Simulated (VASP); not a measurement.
Set up this calculation in VASP 6.6.1, as the native input.

```
Task                   : single point
Functional             : PBE
Potentials or basis    : VASP PAW PBE potentials, release 64 (Ga_d, P)
Cutoff                 : 520 eV
k mesh                 : 8 × 8 × 8
Occupations            : fermi-dirac, width 0.02 eV
Spin                   : no spin polarisation
Dipole correction      : no
Further INCAR settings : ALGO = Normal; EDIFF = 1e-06; NBANDS = 16
```

The structure of GaP lies in POSCAR:

```
GaP
1.0
   -0.0255635228      2.7270897574      2.7270897574
    2.7270897574     -0.0255635228      2.7270897574
    2.7270897574      2.7270897574     -0.0255635228
Ga P
1 1
Direct
   -0.0006006557     -0.0006006557     -0.0006006557
    0.2506006557      0.2506006557      0.2506006557
```

This cell differs from its parent crystal: epitaxial 111 strain +1.0%.

These files were run (other wordings do the same):

INCAR

```
SYSTEM = GaP
  PREC = Accurate
  ENCUT = 520
  EDIFF = 1E-6
  ISMEAR = -1
  SIGMA = 0.02
  LREAL = .FALSE.
  LASPH = .TRUE.
  NELM = 100
  ALGO = Normal
  ISIF = 2
  LWAVE = .FALSE.
  LCHARG = .FALSE.
  GGA = PE
  NBANDS = 16
```

KPOINTS

```
Automatic mesh
0
G
  8 8 8
  0 0 0
```

Potentials or basis: VASP PAW PBE potentials, release 64 (Ga_d, P).

The run is started by

```console
$ cat potpaw_PBE.64/Ga_d/POTCAR potpaw_PBE.64/P/POTCAR > POTCAR
$ mpirun -np 1 vasp_std > vasp.out
```

Results of the run:

The pressure is 1.1 GPa. The largest force is 0.009 eV/Å and the band gap on the k mesh is 1.42 eV (least direct gap 1.62 eV).

Caveat: the cell differs from its parent crystal (epitaxial 111 strain +1.0%).

Run time: 78 s on 1 thread of Intel Xeon 8259CL, with other jobs on the host, peak memory 0.16 GiB.
